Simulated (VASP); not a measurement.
Write the native input for VASP 6.6.1 that does the following.

* Task: single point
* Functional: PBEsol
* Potentials or basis: VASP PAW PBE potentials, release 64 (Ba_sv, B)
* Cutoff: 500 eV
* k mesh: 10 × 10 × 10
* Occupations: gaussian, width 0.05 eV
* Spin: no spin polarisation
* Dipole correction: no
* Further INCAR settings: ALGO = Normal; EDIFF = 1e-06; NBANDS = 14

The structure of BaB lies in POSCAR:

```
BaB
1.0
    0.0000000000      3.0555712473      3.0555712473
    3.0555712473      0.0000000000      3.0555712473
    3.0555712473      3.0555712473      0.0000000000
Ba B
1 1
Direct
    0.5000000000      0.5000000000      0.5000000000
    0.0000000000      0.0000000000      0.0000000000
```

These files were run (other wordings do the same):

INCAR

```
ALGO = Normal ; EDIFF = 1E-6
ENCUT = 500 ; GGA = PS
GGA_COMPAT = F ; ISIF = 2
ISMEAR = 0 ; LASPH = T
LCHARG = F ; LREAL = F
LWAVE = F ; NBANDS = 14
NELM = 120 ; PREC = Accurate
SIGMA = 0.05
```

KPOINTS

```
k-points
0
Gamma
  10 10 10
```

Potentials or basis: VASP PAW PBE potentials, release 64 (Ba_sv, B).

The run is started by

```bash
$ cat potpaw_PBE.64/Ba_sv/POTCAR potpaw_PBE.64/B/POTCAR > POTCAR
$ mpirun -np 1 vasp_std > vasp.out
```

Results of the run:

```yaml
Pressure: -0.5 GPa
Band_gap_on_the_k_mesh: zero (an odd number of electrons rules out a gap without spin polarisation)
```

Caveat: the PAW data sets were made with another functional, which shifts forces and pressure a little; spin-orbit coupling is left out, which moves the levels of the heavy elements; an odd number of electrons without spin polarisation forces a metal; a magnetic or distorted state may lie lower.

Run time: 18 s on 1 thread of Intel Xeon 8481C, with other jobs on the host, peak memory 0.19 GiB.
